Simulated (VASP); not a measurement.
# TaSi10N16 (a cell with a defect) in VASP: settings compared, part 2 of 2

VASP 6.6.1. The steps go on from the part before.

**3. Single point, PBEsol**

Input file INCAR:

```
ALGO = Normal ; EDIFF = 1E-6
ENCUT = 520 ; GGA = PS
GGA_COMPAT = False ; ISIF = 2
ISMEAR = -1 ; LASPH = True
LCHARG = False ; LREAL = False
LWAVE = False ; NBANDS = 84
NELECT = 134.0 ; NELM = 120
PREC = Accurate ; SIGMA = 0.01
```

Input file KPOINTS:

```
Automatic mesh
0
Gamma
  1 1 1
  0.25 0.25 0.25
```

Input file POSCAR:

```
TaSi10N16
1.0
    7.6633883300      0.0000000000      0.0000000000
   -3.8316941700      6.6366889800      0.0000000000
    0.0000000000      0.0000000000      5.8522780000
Si Ta N
10 1 16
Direct
    0.2295119100      0.8229460100      0.3878926000
    0.8350277800      0.6019844000      0.1254110100
    0.1738541100      0.4052748700      0.3759666800
    0.5894377800      0.7656552400      0.3749761900
    0.7755757300      0.1753746000      0.1243410900
    0.2297269300      0.8230007700      0.8601965600
    0.8165631600      0.5837637600      0.6259858000
    0.1733474800      0.4054756000      0.8686643900
    0.5890606300      0.7651416400      0.8719118100
    0.7598056600      0.1815774800      0.6253951800
    0.4031706200      0.2335586400      0.1241392100
    0.3325278800      0.6644704300      0.3701821400
    0.6966791400      0.3463993500      0.1305167900
    0.9669234700      0.6784578300      0.3775056400
    0.2878031900      0.9410000500      0.1242336600
    0.6690752000      0.6984033600      0.1235129900
    0.3225707400      0.3081436900      0.3814981200
    0.0305912400      0.3355490600      0.1222483500
    0.7036552900      0.0285962500      0.3725027400
    0.3322779200      0.6644843400      0.8746978500
    0.6758717900      0.3391574500      0.6320250600
    0.9673015700      0.6795522200      0.8736046300
    0.3017017100      0.9555383300      0.6241009900
    0.6728011700      0.7065374500      0.6234630700
    0.3219979200      0.3085533800      0.8670373000
    0.0256069500      0.3303199000      0.6220578900
    0.7032462900      0.0279168500      0.8762015100
```

Potentials or basis: VASP PAW PBE potentials, release 64 (Si, Ta_pv, N).

Command:

```console
$ cat potpaw_PBE.64/Si/POTCAR potpaw_PBE.64/Ta_pv/POTCAR potpaw_PBE.64/N/POTCAR > POTCAR
$ mpirun -np 1 vasp_std > vasp.out
```

OUTCAR:

```text
EDIFF = 1E-6
   ENCUT = 520
   GGA = PS
   ISIF = 2
   ISMEAR = -1
   LASPH = True
   LREAL = False
   NELECT = 134.0
   NELM = 120
   PREC = Accurate

 ion  position               nearest neighbor table
   1  0.230  0.823  0.388-  23 1.64  15 1.73  14 1.75  12 1.75   6 2.76   4 3.00   3 3.01   2 3.04
                             7 3.08   6 3.09  11 3.14
   2  0.835  0.602  0.125-  13 1.70  14 1.72  22 1.72  16 1.76   7 2.93   7 2.93   1 3.04   6 3.05
                             5 3.07  11 3.10   4 3.10   9 3.11
   3  0.174  0.405  0.376-  17 1.64  12 1.73  26 1.74  18 1.76   8 2.88   8 2.97   4 3.00   1 3.01
                             5 3.03  11 3.05  10 3.11
   4  0.589  0.766  0.375-  12 1.72  24 1.74  19 1.75  16 1.77   9 2.91   9 2.94   3 3.00   1 3.00
                             7 3.09   5 3.09   2 3.10  10 3.14
   5  0.776  0.175  0.124-  13 1.70  18 1.71  19 1.75  27 1.75  10 2.92  10 2.94   3 3.03   8 3.04
                             2 3.07   4 3.09   9 3.10  11 3.10
   6  0.230  0.823  0.860-  23 1.64  15 1.73  22 1.75  20 1.75   1 2.76   9 3.00   8 3.01   2 3.05
                             7 3.08   1 3.09  11 3.14
   7  0.817  0.584  0.626-  21 1.63  22 1.77  14 1.77  24 1.77  10 2.89   2 2.93   2 2.93   6 3.08
                             9 3.08   1 3.08   4 3.09
   8  0.173  0.405  0.869-  25 1.64  20 1.73  26 1.74  18 1.76   3 2.88   3 2.97   9 2.99   6 3.01
                             5 3.04  11 3.06  10 3.09
   9  0.589  0.765  0.872-  20 1.72  24 1.74  27 1.75  16 1.77   4 2.91   4 2.94   8 2.99   6 3.00
[... 7 lines left out ...]
  14  0.967  0.678  0.378-   2 1.72   1 1.75   7 1.77
  15  0.288  0.941  0.124-   1 1.73   6 1.73  11 1.96
  16  0.669  0.698  0.124-   2 1.76   4 1.77   9 1.77
  17  0.323  0.308  0.381-   3 1.64  11 1.82
  18  0.031  0.336  0.122-   5 1.71   8 1.76   3 1.76
  19  0.704  0.029  0.373-   5 1.75   4 1.75  10 1.80
  20  0.332  0.664  0.875-   9 1.72   8 1.73   6 1.75
  21  0.676  0.339  0.632-  10 1.63   7 1.63
  22  0.967  0.680  0.874-   2 1.72   6 1.75   7 1.77
  23  0.302  0.956  0.624-   6 1.64   1 1.64
  24  0.673  0.707  0.623-   9 1.74   4 1.74   7 1.77
  25  0.322  0.309  0.867-   8 1.64  11 1.83
  26  0.026  0.330  0.622-   3 1.74   8 1.74  10 1.77
  27  0.703  0.028  0.876-   9 1.75   5 1.75  10 1.79

  LATTYP: Found a hexagonal cell.
 ALAT       =     7.6633883300
 C/A-ratio  =     0.7636671597

  Lattice vectors:

 A1 = (   7.6633883300,   0.0000000000,   0.0000000000)
 A2 = (  -3.8316941700,   6.6366889800,   0.0000000000)
 A3 = (   0.0000000000,   0.0000000000,   5.8522780000)

Analysis of symmetry for initial positions (statically):
=====================================================================
 Subroutine PRICEL returns:
 Original cell was already a primitive cell.

 Routine SETGRP: Setting up the symmetry group for a
 hexagonal supercell.

 Subroutine GETGRP returns: Found  1 space group operations
 (whereof  1 operations were pure point group operations)
 out of a pool of 24 trial point group operations.

The static configuration has the point symmetry C_1 .

Analysis of symmetry for dynamics (positions and initial velocities):
=====================================================================
 Subroutine PRICEL returns:
 Original cell was already a primitive cell.

 Routine SETGRP: Setting up the symmetry group for a
[... 114 lines left out ...]
 -0.250000  0.500000  0.250000      2.000000
  0.500000  0.250000  0.250000      2.000000
 -0.250000 -0.250000  0.250000      2.000000
  0.250000  0.500000  0.250000      2.000000
  0.500000 -0.250000  0.250000      2.000000
   k-points           NKPTS =      6   k-points in BZ     NKDIM =      6   number of bands    NBANDS=     84
   number of dos      NEDOS =    301   number of ions     NIONS =     27
   total plane-waves  NPLWV = 172800
   dimension x,y,z NGX =    60 NGY =   60 NGZ =   48
   dimension x,y,z NGXF=   120 NGYF=  120 NGZF=   96
   ions per type =              10   1  16
   NGX,Y,Z   is equivalent  to a cutoff of  13.02, 13.02, 13.64 a.u.
   NGXF,Y,Z  is equivalent  to a cutoff of  26.03, 26.03, 27.27 a.u.
 SYSTEM =  unknown system
   PREC   = accura    normal or accurate (medium, high low for compatibility)
   ISTART =      0    job   : 0-new  1-cont  2-samecut
   ICHARG =      2    charge: 1-file 2-atom 10-const
   ISPIN  =      1    spin polarized calculation?
   LNONCOLLINEAR =      F non collinear calculations
   LSORBIT =      F    spin-orbit coupling
   LASPH  =      T    aspherical Exc in radial PAW
   ENCUT  =  520.0 eV  38.22 Ry    6.18 a.u.  14.25 14.25 10.88*2*pi/ulx,y,z
   NELM   =    120;   NELMIN=  2; NELMDL= -5     # of ELM steps
   EDIFF  = 0.1E-05   stopping-criterion for ELM
   LREAL  =      F    real-space projection
   EDIFFG = 0.1E-04   stopping-criterion for IOM
   NSW    =      0    number of steps for IOM
   IBRION =     -1    ionic relax: 0-MD 1-quasi-New 2-CG
   NFREE  =      0    steps in history (QN), initial steepest desc. (CG)
   ISIF   =      2    stress and relaxation
   ISYM   =      2    0-nonsym 1-usesym 2-fastsym
   POTIM  = 0.5000    time-step for ionic-motion
   TEBEG  =    0.0;   TEEND  =   0.0 temperature during run
   PSTRESS=    0.0 pullay stress
   NELECT =     134.0000    total number of electrons
   NUPDOWN=      -1.0000    fix difference up-down
   EMIN   =  10.00;   EMAX   =-10.00  energy-range for DOS
   EFERMI =   0.00;   METHOD = LEGACY
   ISMEAR =    -1;   SIGMA  =   0.01  broadening in eV -4-tet -1-fermi 0-gaus
   EFERMI_NEDOS =   21; number of points for ismear=-14 and -15
   IALGO  =     38    algorithm
   IMIX   =      4    mixing-type and parameters
     AMIX     =   0.40;   BMIX     =  1.00
     AMIX_MAG =   1.60;   BMIX_MAG =  1.00
  volume/ion in A,a.u.               =      11.02        74.39
  Fermi-wavevector in a.u.,A,eV,Ry     =   1.254712  2.371062 21.419678  1.574302
  Thomas-Fermi vector in A             =   2.388504
   LORBIT       =      0    0 simple, 1 ext, 2 COOP (PROOUT), +10 PAW based schemes
   GGA     = PS    functional components
   LHFCALC =     F    Hartree Fock is set to
   AEXX    =    0.0000 exact exchange contribution
   IVDW    =     0    specifies the selected vdW correction
   LEPSILON=     F    determine dielectric tensor
   LRPA    =     F    only Hartree local field effects (RPA)
 non-spin polarized calculation
  energy-cutoff  :      520.00
  volume of cell :      297.64
 maximum number of plane-waves:      8005
 NGX is ok and might be reduce to    60
   NGX = 29   NGY = 29   NGZ = 21

 number of electron     134.0000002 magnetization

 Free energy of the ion-electron system (eV)
  ---------------------------------------------------
  ext. energy  EPLUGINS =         0.00000000
  ---------------------------------------------------
  free energy    TOTEN  =      -213.08423265 eV

  energy without entropy =     -213.08423265  energy(sigma->0) =     -213.08423265

 E-fermi :   6.3024     XC(G=0): -10.9836

 val. band max:        6.0591973094   @ k =  -0.2500   0.5000   0.2500
 cond. band min:       9.7086580115   @ k =   0.2500   0.5000   0.2500
 fundamental gap:      3.6494607021
 Fermi energy:         6.3023500450

 k-point     1 :       0.2500    0.2500    0.2500
  band No.  band energies     occupation
      1     -27.7323      2.00000
      2     -27.6994      2.00000
      3     -27.6864      2.00000
      4     -12.0380      2.00000
      5     -11.6079      2.00000
      6     -11.0094      2.00000
[... 481 lines left out ...]
     78      11.5662      0.00000
     79      11.7443      0.00000
 [bands above 79 left out]

------------------------ aborting loop because EDIFF is reached ----------------------------------------

  FORCE on cell =-STRESS in cart. coord.  units (eV):
  Direction    XX          YY          ZZ          XY          YZ          ZX
  --------------------------------------------------------------------------------------
  -------------------------------------------------------------------------------------
  Total       51.6956325     43.5691154     31.3577884     -2.0870681      0.0667352     -0.0036525
  in kB      278.2705130    234.5265841    168.7946825    -11.2344019      0.3592265     -0.0196608
  external PRESSURE =     227.1972599 kB  Pullay stress =       0.0000000 kB

 VOLUME and BASIS-vectors are now :
 -----------------------------------------------------------------------------
  energy-cutoff  :      520.00
  volume of cell :      297.64
      direct lattice vectors                 reciprocal lattice vectors
     7.663388330  0.000000000  0.000000000     0.130490582  0.075338772  0.000000000
    -3.831694170  6.636688980  0.000000000     0.000000000  0.150677545  0.000000000
     0.000000000  0.000000000  5.852278000     0.000000000  0.000000000  0.170873632

 POSITION                                       TOTAL-FORCE (eV/Angst)
 -----------------------------------------------------------------------------------
     -1.39444      5.46164      2.27006         0.005633     -0.095320     -0.047455
      4.09252      3.99518      0.73394        -0.009135     -0.056833      0.002002
     -0.22058      2.68968      2.20026        -0.082843      0.077249     -0.003854
      1.58333      5.08142      2.19446         0.017086     -0.088531      0.002310
      5.27156      1.16391      0.72768         0.045041      0.006422      0.022087
     -1.39300      5.46200      5.03411        -0.038403     -0.046117      0.111349
[... 19 lines left out ...]
     -1.06945      2.19223      3.64046        -0.101313     -0.061468      0.044231
      5.28228      0.18528      5.12777        -0.022966      0.112076      0.026691
 -----------------------------------------------------------------------------------
    total drift:                               -0.000014     -0.000499     -0.000413

  FREE ENERGIE OF THE ION-ELECTRON SYSTEM (eV)
  ---------------------------------------------------
  free  energy   TOTEN  =      -213.0842326495 eV

  energy  without entropy=     -213.0842326495  energy(sigma->0) =     -213.08423265
```

It took 6.3 min on 1 thread of Intel Xeon (Emerald Rapids), shared host; peak memory 0.48 GiB.

Results:

```yaml
Free_energy: -213.0842 eV
Largest_force: 0.188 eV/Å
```

Forces in eV/Å, atoms in the order of the input:
```
Si   0.006 -0.095 -0.047
Si  -0.009 -0.057  0.002
Si  -0.083  0.077 -0.004
Si   0.017 -0.089  0.002
Si   0.045  0.006  0.022
Si  -0.038 -0.046  0.111
Si  -0.013 -0.001 -0.039
Si  -0.044  0.062  0.008
Si   0.030 -0.110  0.023
Si   0.072  0.025 -0.093
Ta   0.105 -0.023 -0.091
N   -0.062  0.016  0.063
N   -0.121  0.111 -0.090
N    0.090  0.049  0.000
N   -0.043 -0.054 -0.012
N   -0.029  0.003  0.044
N    0.051  0.043  0.047
N   -0.062 -0.088  0.055
N   -0.036  0.061  0.027
N   -0.038  0.009  0.008
N    0.023  0.004 -0.056
N    0.088  0.005 -0.034
N    0.067  0.029 -0.027
N   -0.030 -0.018  0.036
N    0.142  0.029 -0.027
N   -0.101 -0.061  0.044
N   -0.023  0.112  0.027
```

Levels at points of the mesh, in eV from the Fermi level:
| k point | band 64 | band 65 | band 66 | band 67 | band 68 | band 69 | band 70 | band 71 |
| --- | --- | --- | --- | --- | --- | --- | --- | --- |
| (0.25, 0.25, 0.25) | -0.90 | -0.57 | -0.44 | -0.29 | 3.45 | 3.71 | 4.03 | 4.32 |

Caveat: the cell carries a net charge on a neutralising background, which shifts energy and pressure; the cell is charged against a uniform background, so pressure and absolute levels hang on convention; the PAW data sets were made with another functional, which shifts forces and pressure a little; spin-orbit coupling is left out, which moves the levels of the heavy elements.
